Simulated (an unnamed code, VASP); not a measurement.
# Two plane-wave programs on GaN

```
Ga N
1.0
     3.20657    0.00000    0.00000
    -1.60329    2.77697    0.00000
     0.00000    0.00000   17.50000
Ga N
1 1
Cartesian
  0.0000 1.8513 4.5000
  1.6033 0.9257 4.5000
```

Alike in both runs: task single point; functional PBE; dispersion D3(BJ); k mesh 9 × 9 × 1; occupations gaussian, width 0.05 eV; no spin polarisation.

|  | VASP | unnamed code |
| --- | --- | --- |
| version | VASP 6.6.1 | unnamed code |
| potentials or method | VASP PAW PBE potentials, release 64 (Ga_d, N), cutoff 520 eV | scalar-relativistic, plane waves, PAW |
| valence electrons in the cell | 18 | 18 |

The unnamed code gave:

- gap on the k mesh at the Fermi level (eV): 2.19
- least direct gap on the mesh (eV): 2.47

Task: What did VASP give for the same quantities?

Result: gap on the k mesh at the Fermi level (eV): 2.19; least direct gap on the mesh (eV): 2.48.

Cost of the runs:

- unnamed code: 2.4 s of wall time on 1 thread of an Intel Xeon Platinum 8488C (Sapphire Rapids), started by `dft run input.yaml --threads 1 --pin off --max-ram 3072MiB --backend cpu --events-out ev --progress --plain --runs-dir out`.

Each run was timed once on a host shared with other jobs, which can slow it. A run may also have computed things that aren't shown. The unnamed code was a development build.
